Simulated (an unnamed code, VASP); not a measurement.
# MgS5 in VASP and in the unnamed code

```
Mg S
1.0
     4.36464    0.00000    0.00000
    -2.18232    3.77989    0.00000
     0.00000    0.00000    6.37059
Mg S
1 5
Direct
  0.00000 0.00000 0.50000
  0.66667 0.33333 0.74127
  0.00000 0.00000 0.00000
  0.66667 0.33333 0.25873
  0.33333 0.66667 0.25873
  0.33333 0.66667 0.74127
```

Change from the starting cell: species swapped into the BaSn5 type (P6/mmm, No. 191).

Alike in both runs: functional PBE; k mesh 6 × 6 × 4; occupations gaussian, width 0.1 eV; no spin polarisation.

The unnamed code relaxed the structure, and its values are those at the end. VASP's run is a single point on that final structure, the one shown.

|  | VASP | unnamed code |
| --- | --- | --- |
| version | VASP 6.6.1 | unnamed code |
| potentials or method | VASP PAW PBE potentials, release 64 (Mg, S) | scalar-relativistic, plane waves, PAW |
| plane-wave cutoff (eV) | 520 | 420 |
| valence electrons in the cell | 32 | 40 |

The unnamed code gave:

```
gap on the k mesh at the Fermi level (eV) : none
pressure (GPa)                            : -0.3
rms of the force components (eV/Å)        : 0.003
```

Problem. What did VASP give for the same quantities?

Solution. gap on the k mesh at the Fermi level (eV): none; pressure (GPa): -0.5; rms of the force components (eV/Å): 0.006.

A gap of «none» marks a metal or a gap that the smearing closes. VASP's potentials hold 32 valence electrons a cell and the unnamed code's 40, so a difference there can come from the potentials and not from the codes.

Cost of the runs:

|  | VASP | unnamed code |
| --- | --- | --- |
| wall time | not given | 29 s |
| run on | 1 core | 1 thread |
| processor | Intel Xeon 8259CL | Arm Neoverse V1 |
| launch command | `mpirun -np 1 vasp_std > vasp.out` | `dft run input.yaml --threads 1 --pin off --max-ram 2560MiB --backend cpu --events-out ev --progress --plain --runs-dir out` |

Each time is that of a single run on a host shared with other jobs, which can slow it. The unnamed code's time covers its whole relaxation, of 6 steps. The unnamed code was a development build. These times show the scale of the cost.
